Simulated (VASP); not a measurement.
# VTeSe (P4/nmm) in VASP: a series of runs

VTeSe is run at these levels: PBE; tasks: single point.

Program: VASP 6.6.1. These are calculated values, not measurements. Logs are shortened: lines on timing, memory, paths and dates and some standing lists are left out, and cuts for length are marked.

### Step 1. The cell of the first run

The structure is tetragonal, space group P4/nmm (No. 129). Conventional cell: a = 4.528 Å, b = 4.528 Å, c = 6.783 Å, α = 90.00°, β = 90.00°, γ = 90.00°. V (site symmetry -4m2) has 4 Se at 2.96 Å and 4 Te at 3.03 Å and 4 V at 3.20 Å within 3.9 Å. Within 4.0 Å of Te (site symmetry 4mm) lie 6 Se at 2.87 to 3.91 Å and 4 V at 3.03 Å. Se (site symmetry 4mm) has 6 Te at 2.87 to 3.91 Å and 4 V at 2.96 Å within 4.0 Å.

The cell was generated, and may not be a known phase.

### Step 2. Single point, PBE, collinear spin, ferromagnetic start

File INCAR:

```
SYSTEM = VTeSe
  PREC = Accurate
  ENCUT = 520
  EDIFF = 1E-6
  ISMEAR = 0
  SIGMA = 0.1
  LREAL = .False.
  LASPH = .True.
  NELM = 150
  ALGO = Normal
  ISIF = 2
  LWAVE = .False.
  LCHARG = .True.
  ISPIN = 2
  MAGMOM = 2 2 0 0 0 0
  LORBIT = 11
  LMAXMIX = 4
  GGA = PE
  LELF = .True.
  LVHAR = .True.
  NBANDS = 38
```

File KPOINTS:

```
regular mesh
0
Gamma
  4 4 4
  0 0 0
```

File POSCAR:

```
VTeSe
1.0
    4.5281823900      0.0000000000      0.0000000000
    0.0000000000      4.5281823900      0.0000000000
    0.0000000000      0.0000000000      6.7830318800
V Te Se
2 2 2
Direct
    0.0000000000      0.0000000000      0.0000000000
    0.5000000000      0.5000000000      0.0000000000
    0.0000000000      0.5000000000      0.7037730200
    0.5000000000      0.0000000000      0.2962269800
    0.0000000000      0.5000000000      0.2809470000
    0.5000000000      0.0000000000      0.7190530000
```

Potentials or basis: VASP PAW PBE potentials, release 64 (V_sv, Te, Se).

The run is started by

```sh
$ cat potpaw_PBE.64/V_sv/POTCAR potpaw_PBE.64/Te/POTCAR potpaw_PBE.64/Se/POTCAR > POTCAR
$ mpirun -np 1 vasp_std > vasp.out
```

OUTCAR:

```text
SYSTEM = VTeSe
   PREC = Accurate
   ENCUT = 520
   EDIFF = 1E-6
   ISMEAR = 0
   LREAL = .False.
   LASPH = .True.
   NELM = 150
   ISIF = 2
   ISPIN = 2
   LORBIT = 11
   GGA = PE

 ion  position               nearest neighbor table
   1  0.000  0.000  0.000-   3 3.03   4 3.03   3 3.03   4 3.03
   2  0.500  0.500  0.000-   3 3.03   4 3.03   4 3.03   3 3.03
   3  0.000  0.500  0.704-   5 2.87   2 3.03   1 3.03   1 3.03   2 3.03   6 3.20   6 3.20   6 3.20
                             6 3.20
   4  0.500  0.000  0.296-   6 2.87   2 3.03   1 3.03   2 3.03   1 3.03   5 3.20   5 3.20   5 3.20
                             5 3.20
   5  0.000  0.500  0.281-   3 2.87   4 3.20   4 3.20   4 3.20   4 3.20
   6  0.500  0.000  0.719-   4 2.87   3 3.20   3 3.20   3 3.20   3 3.20

  LATTYP: Found a simple tetragonal cell.
 ALAT       =     4.5281823900
 C/A-ratio  =     1.4979590696

  Lattice vectors:

 A1 = (   4.5281823900,   0.0000000000,   0.0000000000)
 A2 = (   0.0000000000,   4.5281823900,   0.0000000000)
 A3 = (   0.0000000000,   0.0000000000,   6.7830318800)

Analysis of symmetry for initial positions (statically):
=====================================================================
 Subroutine PRICEL returns:
 Original cell was already a primitive cell.

 Routine SETGRP: Setting up the symmetry group for a
 simple tetragonal supercell.

 Subroutine GETGRP returns: Found 16 space group operations
 (whereof  8 operations were pure point group operations)
 out of a pool of 16 trial point group operations.

The static configuration has the point symmetry D_2d.
 The point group associated with its full space group is D_4h.

Analysis of symmetry for dynamics (positions and initial velocities):
=====================================================================
 Subroutine PRICEL returns:
 Original cell was already a primitive cell.

 Routine SETGRP: Setting up the symmetry group for a
 simple tetragonal supercell.

 Subroutine GETGRP returns: Found 16 space group operations
 (whereof  8 operations were pure point group operations)
 out of a pool of 16 trial point group operations.

The dynamic configuration has the point symmetry D_2d.
 The point group associated with its full space group is D_4h.

Analysis of structural, dynamic, and magnetic symmetry:
=====================================================================
 Subroutine PRICEL returns:
 Original cell was already a primitive cell.

 Routine SETGRP: Setting up the symmetry group for a
 simple tetragonal supercell.

 Subroutine GETGRP returns: Found 16 space group operations
 (whereof  8 operations were pure point group operations)
 out of a pool of 16 trial point group operations.

The overall configuration has the point symmetry D_2d.
 The point group associated with its full space group is D_4h.

 Subroutine INISYM returns: Found 16 space group operations
 (whereof  8 operations are pure point group operations),
 and found     1 'primitive' translations

----------------------------------------------------------------------------------------

                                     Primitive cell

  volume of cell :     139.0822

  direct lattice vectors                    reciprocal lattice vectors
     4.528182390  0.000000000  0.000000000     0.220839161  0.000000000  0.000000000
     0.000000000  4.528182390  0.000000000     0.000000000  0.220839161  0.000000000
     0.000000000  0.000000000  6.783031880     0.000000000  0.000000000  0.147426699

  length of vectors
     4.528182390  4.528182390  6.783031880     0.220839161  0.220839161  0.147426699

  position of ions in fractional coordinates (direct lattice)
     0.000000000  0.000000000  0.000000000
     0.500000000  0.500000000  0.000000000
     0.000000000  0.500000000  0.703773020
     0.500000000  0.000000000  0.296226980
     0.000000000  0.500000000  0.280947000
     0.500000000  0.000000000  0.719053000

  ion indices of the primitive-cell ions
   primitive index   ion index
                 1           1
                 2           2
                 3           3
                 4           4
[... 34 lines left out ...]
  0.250000  0.250000  0.000000      4.000000
  0.500000  0.250000  0.000000      4.000000
  0.500000  0.500000  0.000000      1.000000
[... 10 lines left out ...]
  0.500000  0.250000  0.500000      4.000000
  0.500000  0.500000  0.500000      1.000000
   k-points           NKPTS =     18   k-points in BZ     NKDIM =     18   number of bands    NBANDS=     38
   number of dos      NEDOS =    301   number of ions     NIONS =      6
   total plane-waves  NPLWV =  64800
   dimension x,y,z NGX =    36 NGY =   36 NGZ =   50
   dimension x,y,z NGXF=    72 NGYF=   72 NGZF=  100
   ions per type =               2   2   2
   NGX,Y,Z   is equivalent  to a cutoff of  13.22, 13.22, 12.25 a.u.
   NGXF,Y,Z  is equivalent  to a cutoff of  26.43, 26.43, 24.51 a.u.
 SYSTEM =  VTeSe
   PREC   = accura    normal or accurate (medium, high low for compatibility)
   ISTART =      0    job   : 0-new  1-cont  2-samecut
   ICHARG =      2    charge: 1-file 2-atom 10-const
   ISPIN  =      2    spin polarized calculation?
   LNONCOLLINEAR =      F non collinear calculations
   LSORBIT =      F    spin-orbit coupling
   LASPH  =      T    aspherical Exc in radial PAW
   ENCUT  =  520.0 eV  38.22 Ry    6.18 a.u.   8.42  8.42 12.61*2*pi/ulx,y,z
   NELM   =    150;   NELMIN=  2; NELMDL= -5     # of ELM steps
   EDIFF  = 0.1E-05   stopping-criterion for ELM
   LREAL  =      F    real-space projection
   EDIFFG = 0.1E-04   stopping-criterion for IOM
   NSW    =      0    number of steps for IOM
   IBRION =     -1    ionic relax: 0-MD 1-quasi-New 2-CG
   NFREE  =      0    steps in history (QN), initial steepest desc. (CG)
   ISIF   =      2    stress and relaxation
   ISYM   =      2    0-nonsym 1-usesym 2-fastsym
   POTIM  = 0.5000    time-step for ionic-motion
   TEBEG  =    0.0;   TEEND  =   0.0 temperature during run
   PSTRESS=    0.0 pullay stress
   NELECT =      50.0000    total number of electrons
   NUPDOWN=      -1.0000    fix difference up-down
   EMIN   =  10.00;   EMAX   =-10.00  energy-range for DOS
   EFERMI =   0.00;   METHOD = LEGACY
   ISMEAR =     0;   SIGMA  =   0.10  broadening in eV -4-tet -1-fermi 0-gaus
   EFERMI_NEDOS =   21; number of points for ismear=-14 and -15
   IALGO  =     38    algorithm
   IMIX   =      4    mixing-type and parameters
     AMIX     =   0.40;   BMIX     =  1.00
     AMIX_MAG =   1.60;   BMIX_MAG =  1.00
  volume/ion in A,a.u.               =      23.18       156.43
  Fermi-wavevector in a.u.,A,eV,Ry     =   1.164057  2.199749 18.436287  1.355029
  Thomas-Fermi vector in A             =   2.300600
   LORBIT       =     11    0 simple, 1 ext, 2 COOP (PROOUT), +10 PAW based schemes
   GGA     = PE    functional components
   LHFCALC =     F    Hartree Fock is set to
   AEXX    =    0.0000 exact exchange contribution
   IVDW    =     0    specifies the selected vdW correction
   LEPSILON=     F    determine dielectric tensor
   LRPA    =     F    only Hartree local field effects (RPA)
 spin polarized calculation
 Gauss-broadening in eV      SIGMA  =   0.10
  energy-cutoff  :      520.00
  volume of cell :      139.08
 maximum number of plane-waves:      3778
 NGX is ok and might be reduce to    36
   NGX = 17   NGY = 17   NGZ = 25

 number of electron      49.9999970 magnetization       4.2805949

 Free energy of the ion-electron system (eV)
  ---------------------------------------------------
  ext. energy  EPLUGINS =         0.00000000
  ---------------------------------------------------
  free energy    TOTEN  =       -30.23443794 eV

  energy without entropy =      -30.20112711  energy(sigma->0) =      -30.21778253

 E-fermi :   6.8225     XC(G=0): -10.2220

 val. band max:        6.8045536085   @ k =   0.2500   0.2500   0.0000
 cond. band min:       6.8234506795   @ k =   0.5000   0.2500   0.2500
 fundamental gap:      0.0188970710
 Fermi energy:         6.8224594382

 spin component 1

 k-point     1 :       0.0000    0.0000    0.0000
  band No.  band energies     occupation
      1     -58.4772      1.00000
      2     -58.4649      1.00000
      3     -32.3577      1.00000
      4     -32.3577      1.00000
      5     -32.3367      1.00000
      6     -32.3204      1.00000
[... 709 lines left out ...]
     36      10.5644      0.00000
     37      10.6272      0.00000
 Fermi energy:         6.8224594382

 spin component 2

 k-point     1 :       0.0000    0.0000    0.0000
  band No.  band energies     occupation
      1     -56.3975      1.00000
      2     -56.3848      1.00000
      3     -30.3365      1.00000
      4     -30.3365      1.00000
      5     -30.2643      1.00000
      6     -30.2643      1.00000
[... 709 lines left out ...]
     36      10.8649      0.00000
     37      11.6068      0.00000
 [bands above 37 left out]

------------------------ aborting loop because EDIFF is reached ----------------------------------------

  FORCE on cell =-STRESS in cart. coord.  units (eV):
  Direction    XX          YY          ZZ          XY          YZ          ZX
  --------------------------------------------------------------------------------------
  -------------------------------------------------------------------------------------
  Total       -1.9088551     -1.9088551     -2.4901275      0.0000000      0.0000000      0.0000000
  in kB      -21.9893232    -21.9893232    -28.6853720      0.0000000      0.0000000      0.0000000
  external PRESSURE =     -24.2213395 kB  Pullay stress =       0.0000000 kB

 VOLUME and BASIS-vectors are now :
 -----------------------------------------------------------------------------
  energy-cutoff  :      520.00
  volume of cell :      139.08
      direct lattice vectors                 reciprocal lattice vectors
     4.528182390  0.000000000  0.000000000     0.220839161  0.000000000  0.000000000
     0.000000000  4.528182390  0.000000000     0.000000000  0.220839161  0.000000000
     0.000000000  0.000000000  6.783031880     0.000000000  0.000000000  0.147426699

 POSITION                                       TOTAL-FORCE (eV/Angst)
 -----------------------------------------------------------------------------------
      0.00000      0.00000      0.00000         0.000000      0.000000      0.000000
      2.26409      2.26409      0.00000         0.000000     -0.000000      0.000000
      0.00000      2.26409      4.77371         0.000000      0.000000      2.611228
      2.26409      0.00000      2.00932         0.000000     -0.000000     -2.611228
      0.00000      2.26409      1.90567         0.000000      0.000000     -2.790574
      2.26409      0.00000      4.87736        -0.000000     -0.000000      2.790574
 -----------------------------------------------------------------------------------
    total drift:                                0.000000      0.000000      0.000000

  FREE ENERGIE OF THE ION-ELECTRON SYSTEM (eV)
  ---------------------------------------------------
  free  energy   TOTEN  =       -30.2344379415 eV

  energy  without entropy=      -30.2011271145  energy(sigma->0) =      -30.21778253

 total charge

# of ion       s       p       d       tot
------------------------------------------
    1        2.167   6.083   2.998  11.248
    2        2.167   6.083   2.998  11.248
    3        1.435   1.834   0.051   3.320
    4        1.435   1.834   0.051   3.320
    5        1.521   2.177   0.043   3.740
    6        1.521   2.177   0.043   3.740
--------------------------------------------------
tot         10.246  20.187   6.185  36.618

 magnetization (x)

# of ion       s       p       d       tot
------------------------------------------
    1        0.026   0.019   2.054   2.099
    2        0.026   0.019   2.054   2.099
    3       -0.005  -0.124   0.005  -0.124
    4       -0.005  -0.124   0.005  -0.124
    5       -0.004  -0.091   0.003  -0.091
    6       -0.004  -0.091   0.003  -0.091
--------------------------------------------------
tot          0.035  -0.391   4.124   3.767
```

Wall time 2.5 min (1 thread of Intel Xeon Platinum 8488C (Sapphire Rapids), shared host); peak memory 0.37 GiB.

What came out:

```yaml
Free_energy: -30.2344 eV
Pressure: -2.4 GPa
Largest_force: 2.791 eV/Å
Net_moment: 4.28 μB per cell
Site_moments: V +2.10; Te -0.12; Se -0.09 μB
Valence_electrons_inside_the_program's_atomic_spheres: V 11.25; Te 3.32; Se 3.74
```

Forces on the atoms (eV/Å):
```
V    0.000  0.000  0.000
V    0.000  0.000  0.000
Te   0.000  0.000  2.611
Te   0.000  0.000 -2.611
Se   0.000  0.000 -2.791
Se   0.000  0.000  2.791
```

Stress tensor (GPa, compression positive):
```
-2.20  0.00  0.00
 0.00 -2.20  0.00
 0.00  0.00 -2.87
```

Levels at points of the mesh, in eV from the Fermi level:
Spin up:
```
           k point  band 24  band 25  band 26  band 27  band 28  band 29  band 30  band 31
(0.00, 0.00, 0.00)    -0.51     0.02     0.02     0.17     0.60     0.73     0.79     0.79
(0.50, 0.00, 0.00)    -1.05    -0.80    -0.80    -0.58    -0.58     0.05     0.05     1.06
(0.50, 0.50, 0.00)    -0.97    -0.15    -0.15     0.04     0.04     1.91     1.91     1.99
(0.00, 0.00, 0.50)    -0.97    -0.63    -0.15    -0.15     0.17     0.60     0.95     0.95
(0.50, 0.00, 0.50)    -2.65    -0.68    -0.68    -0.22    -0.22     0.25     0.25     0.41
(0.50, 0.50, 0.50)    -0.92    -0.15    -0.15     0.39     0.39     0.70     0.70     1.45
```
Spin down:
```
           k point  band 20  band 21  band 22  band 23  band 24  band 25
(0.00, 0.00, 0.00)    -0.11     0.01     0.01     0.12     0.12     0.35
(0.50, 0.00, 0.00)    -2.40    -1.91    -1.91    -0.32    -0.32     1.12
(0.50, 0.50, 0.00)    -0.67    -0.30    -0.30     0.15     0.15     1.56
(0.00, 0.00, 0.50)    -1.78    -0.39    -0.39    -0.11     0.78     0.86
(0.50, 0.00, 0.50)    -2.67    -2.39    -2.39    -2.36    -2.36     1.30
(0.50, 0.50, 0.50)    -1.75     0.18     0.18     0.35     0.35     1.29
```

Caveat: spin-orbit coupling is left out, which moves the levels of the heavy elements; forces of over 1 eV/Å act on the atoms, so gaps and moduli don't describe the material at rest. With open d or f shells a metallic result of PBE can be an artefact of self-interaction; +U or a hybrid may open a gap.

(Part 1 of 2 ends here.)
